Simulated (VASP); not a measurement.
# Al16O in VASP: further runs

Runs on Al16O. Level: PBE. Tasks: single point, relaxation of the atoms.

All numbers are computed with VASP 6.6.1; they aren't measurements. Logs are shortened: lines on timing, memory, paths and dates and some standing lists are left out, and cuts for length are marked.

## 1. The cell of the first run

The cell holds a slab with vacuum, 17 atoms: a = 5.714 Å, b = 8.080 Å, c = 19.743 Å, α = 90.00°, β = 90.00°, γ = 90.00°.

## 2. Single point, PBE

Contents of INCAR:

```
ALGO = Fast
DIPOL = 0.5 0.5 0.321
EDIFF = 1E-7
ENCUT = 520
GGA = PE
IDIPOL = 3
ISIF = 2
ISMEAR = 0
LASPH = True
LCHARG = True
LDIPOL = True
LELF = True
LREAL = Auto
LVACPOTAV = True
LVHAR = True
LWAVE = False
NBANDS = 41
NELM = 60
PREC = Accurate
SIGMA = 0.1
```

Contents of KPOINTS:

```
k-points
0
Gamma
  5 4 1
```

Contents of POSCAR:

```
Al16O
1.0
    5.7135165838      0.0000000000      0.0000000000
    0.0000000000      8.0801326417      0.0000000000
    0.0000000000      0.0000000000     19.7432787023
Al O
16 1
Direct
    0.2500000000      0.2500000000      0.2026005944
    0.2500000000      0.7500000000      0.2026005944
    0.7500000000      0.2500000000      0.2026005944
    0.7500000000      0.7500000000      0.2026005944
    0.0000000000      0.0000000000      0.2749482104
    0.0000000000      0.5000000000      0.2749482104
    0.5000000000      0.0000000000      0.2749482104
    0.5000000000      0.5000000000      0.2749482104
    0.2500000000      0.2500000000      0.3495466405
    0.2500000000      0.7500000000      0.3495466405
    0.7500000000      0.2500000000      0.3495466405
    0.7500000000      0.7500000000      0.3495466405
    0.0000000000      0.0000000000      0.4175232912
    0.0000000000      0.5000000000      0.4175232912
    0.5000000000      0.0000000000      0.4175232912
    0.5000000000      0.5000000000      0.4175232912
    0.0000000000      0.1500000000      0.4756130134
```

Potentials or basis: VASP PAW PBE potentials, release 64 (Al, O).

Started as:

```sh
$ cat potpaw_PBE.64/Al/POTCAR potpaw_PBE.64/O/POTCAR > POTCAR
$ mpirun -np 1 vasp_std > vasp.out
```

OUTCAR:

```text
EDIFF = 1E-7
   ENCUT = 520
   GGA = PE
   ISIF = 2
   ISMEAR = 0
   LASPH = True
   LREAL = Auto
   NELM = 60
   PREC = Accurate

 ion  position               nearest neighbor table
   1  0.250  0.250  0.203-   3 2.86   3 2.86   6 2.86   7 2.86   8 2.86   5 2.86   9 2.90
   2  0.250  0.750  0.203-   4 2.86   4 2.86   6 2.86   7 2.86   8 2.86   5 2.86  10 2.90
   3  0.750  0.250  0.203-   1 2.86   1 2.86   6 2.86   7 2.86   8 2.86   5 2.86  11 2.90
   4  0.750  0.750  0.203-   2 2.86   2 2.86   6 2.86   7 2.86   8 2.86   5 2.86  12 2.90
   5  0.000  0.000  0.275-  13 2.81   7 2.86   7 2.86   4 2.86   1 2.86   2 2.86   3 2.86  11 2.88
                            12 2.88   9 2.88  10 2.88
   6  0.000  0.500  0.275-  14 2.81   8 2.86   8 2.86   4 2.86   1 2.86   2 2.86   3 2.86  11 2.88
                            12 2.88   9 2.88  10 2.88
   7  0.500  0.000  0.275-  15 2.81   5 2.86   5 2.86   4 2.86   1 2.86   2 2.86   3 2.86  11 2.88
                            12 2.88   9 2.88  10 2.88
   8  0.500  0.500  0.275-  16 2.81   6 2.86   6 2.86   4 2.86   1 2.86   2 2.86   3 2.86  11 2.88
                            12 2.88   9 2.88  10 2.88
   9  0.250  0.250  0.350-  13 2.81  14 2.81  15 2.81  16 2.81  11 2.86  11 2.86   7 2.88   8 2.88
                             5 2.88   6 2.88   1 2.90
  10  0.250  0.750  0.350-  13 2.81  14 2.81  15 2.81  16 2.81  12 2.86  12 2.86   7 2.88   8 2.88
                             5 2.88   6 2.88   2 2.90
  11  0.750  0.250  0.350-  13 2.81  14 2.81  15 2.81  16 2.81   9 2.86   9 2.86   7 2.88   8 2.88
[... 5 lines left out ...]
  14  0.000  0.500  0.418-   9 2.81  10 2.81  11 2.81  12 2.81   6 2.81  16 2.86  16 2.86
  15  0.500  0.000  0.418-   9 2.81  10 2.81  11 2.81  12 2.81   7 2.81  13 2.86  13 2.86
  16  0.500  0.500  0.418-   9 2.81  10 2.81  11 2.81  12 2.81   8 2.81  14 2.86  14 2.86
  17  0.000  0.150  0.476-  13 1.67

  LATTYP: Found a simple orthorhombic cell.
 ALAT       =     5.7135165838
 B/A-ratio  =     1.4142135624
 C/A-ratio  =     3.4555388810

  Lattice vectors:

 A1 = (   5.7135165838,   0.0000000000,   0.0000000000)
 A2 = (   0.0000000000,   8.0801326417,   0.0000000000)
 A3 = (   0.0000000000,   0.0000000000,  19.7432787023)

Analysis of symmetry for initial positions (statically):
=====================================================================
 Subroutine PRICEL returns:
 Original cell was already a primitive cell.

 Routine SETGRP: Setting up the symmetry group for a
 simple orthorhombic supercell.

 Subroutine GETGRP returns: Found  2 space group operations
 (whereof  2 operations were pure point group operations)
 out of a pool of  8 trial point group operations.

The static configuration has the point symmetry C_1h.

Analysis of symmetry for dynamics (positions and initial velocities):
=====================================================================
 Subroutine PRICEL returns:
 Original cell was already a primitive cell.

 Routine SETGRP: Setting up the symmetry group for a
 simple orthorhombic supercell.

 Subroutine GETGRP returns: Found  2 space group operations
 (whereof  2 operations were pure point group operations)
 out of a pool of  8 trial point group operations.

The dynamic configuration has the point symmetry C_1h.

 Subroutine INISYM returns: Found  2 space group operations
 (whereof  2 operations are pure point group operations),
 and found     1 'primitive' translations

----------------------------------------------------------------------------------------

                                     Primitive cell

  volume of cell :     911.4676

  direct lattice vectors                    reciprocal lattice vectors
     5.713516584  0.000000000  0.000000000     0.175023558  0.000000000  0.000000000
     0.000000000  8.080132642  0.000000000     0.000000000  0.123760345  0.000000000
     0.000000000  0.000000000 19.743278702     0.000000000  0.000000000  0.050650149

  length of vectors
     5.713516584  8.080132642 19.743278702     0.175023558  0.123760345  0.050650149

  position of ions in fractional coordinates (direct lattice)
     0.250000000  0.250000000  0.202600594
     0.250000000  0.750000000  0.202600594
     0.750000000  0.250000000  0.202600594
     0.750000000  0.750000000  0.202600594
     0.000000000  0.000000000  0.274948210
     0.000000000  0.500000000  0.274948210
[... 9 lines left out ...]
     0.500000000  0.500000000  0.417523291
     0.000000000  0.150000000  0.475613013

  ion indices of the primitive-cell ions
   primitive index   ion index
                 1           1
                 2           2
                 3           3
                 4           4
                 5           5
                 6           6
[... 9 lines left out ...]
                16          16
                17          17

----------------------------------------------------------------------------------------

 KPOINTS: k-points

Automatic generation of k-mesh.
 Grid dimensions read from file:
 generate k-points for:    5    4    1

 Generating k-lattice:

  Cartesian coordinates                     Fractional coordinates (reciprocal lattice)
     0.035004712  0.000000000  0.000000000     0.200000000  0.000000000  0.000000000
     0.000000000  0.030940086  0.000000000     0.000000000  0.250000000  0.000000000
     0.000000000  0.000000000  0.050650149     0.000000000  0.000000000  1.000000000

  Length of vectors
     0.035004712  0.030940086  0.050650149

  Shift w.r.t. Gamma in fractional coordinates (k-lattice)
     0.000000000  0.000000000  0.000000000

 Subroutine IBZKPT returns following result:
 ===========================================

 Found      9 irreducible k-points:

 Following reciprocal coordinates:
            Coordinates               Weight
  0.000000  0.000000  0.000000      1.000000
  0.200000  0.000000  0.000000      2.000000
  0.400000  0.000000  0.000000      2.000000
  0.000000  0.250000  0.000000      2.000000
  0.200000  0.250000  0.000000      4.000000
  0.400000  0.250000  0.000000      4.000000
  0.000000  0.500000  0.000000      1.000000
  0.200000  0.500000  0.000000      2.000000
  0.400000  0.500000  0.000000      2.000000
   k-points           NKPTS =      9   k-points in BZ     NKDIM =      9   number of bands    NBANDS=     41
   number of dos      NEDOS =    301   number of ions     NIONS =     17
   total plane-waves  NPLWV = 378000
   dimension x,y,z NGX =    42 NGY =   60 NGZ =  150
   dimension x,y,z NGXF=    84 NGYF=  120 NGZF=  300
   ions per type =              16   1
   NGX,Y,Z   is equivalent  to a cutoff of  12.22, 12.34, 12.63 a.u.
   NGXF,Y,Z  is equivalent  to a cutoff of  24.44, 24.69, 25.26 a.u.
 SYSTEM =  unknown system
   PREC   = accura    normal or accurate (medium, high low for compatibility)
   ISTART =      0    job   : 0-new  1-cont  2-samecut
   ICHARG =      2    charge: 1-file 2-atom 10-const
   ISPIN  =      1    spin polarized calculation?
   LNONCOLLINEAR =      F non collinear calculations
   LSORBIT =      F    spin-orbit coupling
   LASPH  =      T    aspherical Exc in radial PAW
   ENCUT  =  520.0 eV  38.22 Ry    6.18 a.u.  10.62 15.02 36.71*2*pi/ulx,y,z
   NELM   =     60;   NELMIN=  2; NELMDL= -5     # of ELM steps
   EDIFF  = 0.1E-06   stopping-criterion for ELM
   LREAL  =      T    real-space projection
   EDIFFG = 0.1E-05   stopping-criterion for IOM
   NSW    =      0    number of steps for IOM
   IBRION =     -1    ionic relax: 0-MD 1-quasi-New 2-CG
   NFREE  =      0    steps in history (QN), initial steepest desc. (CG)
   ISIF   =      2    stress and relaxation
   ISYM   =      2    0-nonsym 1-usesym 2-fastsym
   POTIM  = 0.5000    time-step for ionic-motion
   TEBEG  =    0.0;   TEEND  =   0.0 temperature during run
   PSTRESS=    0.0 pullay stress
   NELECT =      54.0000    total number of electrons
   NUPDOWN=      -1.0000    fix difference up-down
   EMIN   =  10.00;   EMAX   =-10.00  energy-range for DOS
   EFERMI =   0.00;   METHOD = LEGACY
   ISMEAR =     0;   SIGMA  =   0.10  broadening in eV -4-tet -1-fermi 0-gaus
   EFERMI_NEDOS =   21; number of points for ismear=-14 and -15
   IALGO  =     68    algorithm
   IMIX   =      4    mixing-type and parameters
     AMIX     =   0.40;   BMIX     =  1.00
     AMIX_MAG =   1.60;   BMIX_MAG =  1.00
  volume/ion in A,a.u.               =      53.62       361.82
  Fermi-wavevector in a.u.,A,eV,Ry     =   0.638203  1.206029  5.541699  0.407303
  Thomas-Fermi vector in A             =   1.703466
   LORBIT       =      0    0 simple, 1 ext, 2 COOP (PROOUT), +10 PAW based schemes
   GGA     = PE    functional components
   LHFCALC =     F    Hartree Fock is set to
   AEXX    =    0.0000 exact exchange contribution
   IVDW    =     0    specifies the selected vdW correction
   LEPSILON=     F    determine dielectric tensor
   LRPA    =     F    only Hartree local field effects (RPA)
 non-spin polarized calculation
 RMM-DIIS sequential band-by-band and
 Gauss-broadening in eV      SIGMA  =   0.10
  energy-cutoff  :      520.00
  volume of cell :      911.47
 maximum number of plane-waves:     24626
   NGX = 21   NGY = 31   NGZ = 73

 number of electron      53.9999994 magnetization

 dipolmoment           0.000000      0.000000      0.245787 electrons x Angstroem

 Free energy of the ion-electron system (eV)
  ---------------------------------------------------
  ext. energy  EPLUGINS =         0.00000000
  ---------------------------------------------------
  free energy    TOTEN  =       -61.26350066 eV

  energy without entropy =      -61.23747602  energy(sigma->0) =      -61.25048834

 E-fermi :  -0.9066     XC(G=0):  -4.0597

 val. band max:       -1.0055452980   @ k =   0.4000   0.0000   0.0000
 cond. band min:      -0.8871122857   @ k =   0.2000   0.5000   0.0000
 fundamental gap:      0.1184330123
 Fermi energy:        -0.9065663248

 k-point     1 :       0.0000    0.0000    0.0000
  band No.  band energies     occupation
      1     -17.7130      2.00000
      2     -11.0024      2.00000
      3      -8.8461      2.00000
      4      -8.7752      2.00000
      5      -8.4987      2.00000
      6      -6.6116      2.00000
[... 367 lines left out ...]
     38       1.9475      0.00000
     39       2.2363      0.00000
 [bands above 39 left out]

------------------------ aborting loop because EDIFF is reached ----------------------------------------

  FORCE on cell =-STRESS in cart. coord.  units (eV):
  Direction    XX          YY          ZZ          XY          YZ          ZX
  --------------------------------------------------------------------------------------
  -------------------------------------------------------------------------------------
  Total      -12.8668469     -3.1383369     -1.3597950      0.0000000      0.2209572      0.0000000
  in kB      -22.6173363     -5.5165668     -2.3902469      0.0000000      0.3883985      0.0000000
  external PRESSURE =     -10.1747167 kB  Pullay stress =       0.0000000 kB

 VOLUME and BASIS-vectors are now :
 -----------------------------------------------------------------------------
  energy-cutoff  :      520.00
  volume of cell :      911.47
      direct lattice vectors                 reciprocal lattice vectors
     5.713516584  0.000000000  0.000000000     0.175023558  0.000000000  0.000000000
     0.000000000  8.080132642  0.000000000     0.000000000  0.123760345  0.000000000
     0.000000000  0.000000000 19.743278702     0.000000000  0.000000000  0.050650149

 POSITION                                       TOTAL-FORCE (eV/Angst)
 -----------------------------------------------------------------------------------
      1.42838      2.02003      4.00000         0.078740      0.021791      0.197251
      1.42838      6.06010      4.00000         0.013680     -0.059065      0.216146
      4.28514      2.02003      4.00000        -0.078740      0.021791      0.197251
      4.28514      6.06010      4.00000        -0.013680     -0.059065      0.216146
      0.00000      0.00000      5.42838         0.000000      0.136132     -0.114396
      0.00000      4.04007      5.42838         0.000000      0.020436     -0.180217
[... 9 lines left out ...]
      2.85676      4.04007      8.24328         0.000000     -0.006002     -0.055625
      0.00000      1.21202      9.39016         0.000000      0.799058      0.053967
 -----------------------------------------------------------------------------------
    total drift:                                0.000000     -0.003471     -0.005457

  FREE ENERGIE OF THE ION-ELECTRON SYSTEM (eV)
  ---------------------------------------------------
  free  energy   TOTEN  =       -61.2635006567 eV

  energy  without entropy=      -61.2374760183  energy(sigma->0) =      -61.25048834

 vacuum level on the upper side and lower side of the slab         4.281         3.317
```

It took 12 min on 1 thread of Oxide Virtual Turin-like, shared host; peak memory 0.78 GiB.

Results:

```yaml
Free_energy: -61.2635 eV
Largest_force: 0.870 eV/Å
Band_gap_on_the_k_mesh: zero (bands 27 and 28 overlap by 0.72 eV)
```

Forces on the atoms (eV/Å):
```
Al   0.079  0.022  0.197
Al   0.014 -0.059  0.216
Al  -0.079  0.022  0.197
Al  -0.014 -0.059  0.216
Al   0.000  0.136 -0.114
Al   0.000  0.020 -0.180
Al   0.000  0.078 -0.215
Al   0.000  0.004 -0.247
Al   0.046  0.003 -0.017
Al   0.025  0.128  0.044
Al  -0.046  0.003 -0.017
Al  -0.025  0.128  0.044
Al   0.000 -0.820 -0.292
Al   0.000 -0.304  0.221
Al   0.000 -0.094 -0.052
Al   0.000 -0.006 -0.056
O    0.000  0.799  0.054
```

[end of part 1 of 2]

The gap in the log of VASP goes by the Fermi energy; the results here count the filled bands.